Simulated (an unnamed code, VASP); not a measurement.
# One calculation of GaN, two programs

```
Ga N
1.0
     1.61461    2.79658    0.00000
    -1.61461    2.79658    0.00000
     0.00000    0.00000    5.25279
Ga N
2 2
Direct
  0.66667 0.66666 0.00000
  0.33334 0.33333 0.50000
  0.66667 0.66666 0.37500
  0.33334 0.33333 0.87500
```

Alike in both runs: task single point; functional r2SCAN; k mesh 6 × 6 × 4; occupations fermi-dirac, width 0.0122 eV; no spin polarisation.

|  | VASP | unnamed code |
| --- | --- | --- |
| version | VASP 6.6.1 | unnamed code |
| potentials or method | VASP PAW PBE potentials, release 64 (Ga_d, N_h) | PAW plane waves |
| plane-wave cutoff (eV) | 1460 | 500 |
| valence electrons in the cell | 36 | 36 |

|  | VASP | unnamed code | unnamed code less VASP |
| --- | --- | --- | --- |
| gap on the k mesh at the Fermi level (eV) | 2.04 | 2.05 | +0.006 |
| pressure (GPa) | -6.5 | -7.6 | -1.05 |
| traceless stress, the component that is largest in VASP (GPa) | 0.80 | 0.76 | -0.037 |
| rms of the force components (eV/Å) | 0.068 | 0.068 | +0.0001 |

VASP's potentials were made for PBE, not for r2SCAN. Atom by atom the forces differ by 0.000 eV/Å (rms over components). The unnamed code's warnings: structure snapped to symmetry.

Cost of the runs:

|  | VASP | unnamed code |
| --- | --- | --- |
| wall time | not given | 10 s |
| run on | 1 core | 1 thread |
| processor | AMD EPYC 9R45 (Zen 5) | Arm Neoverse N1 |
| launch command | `mpirun -np 1 vasp_std > vasp.out` | `dft run input.yaml --threads 1 --pin off --max-ram 2560MiB --backend cpu --events-out ev --progress --plain --runs-dir out` |

Each time is that of a single run on a shared host, so it is rough. A time includes anything else that the run computed. The unnamed code was a development build.
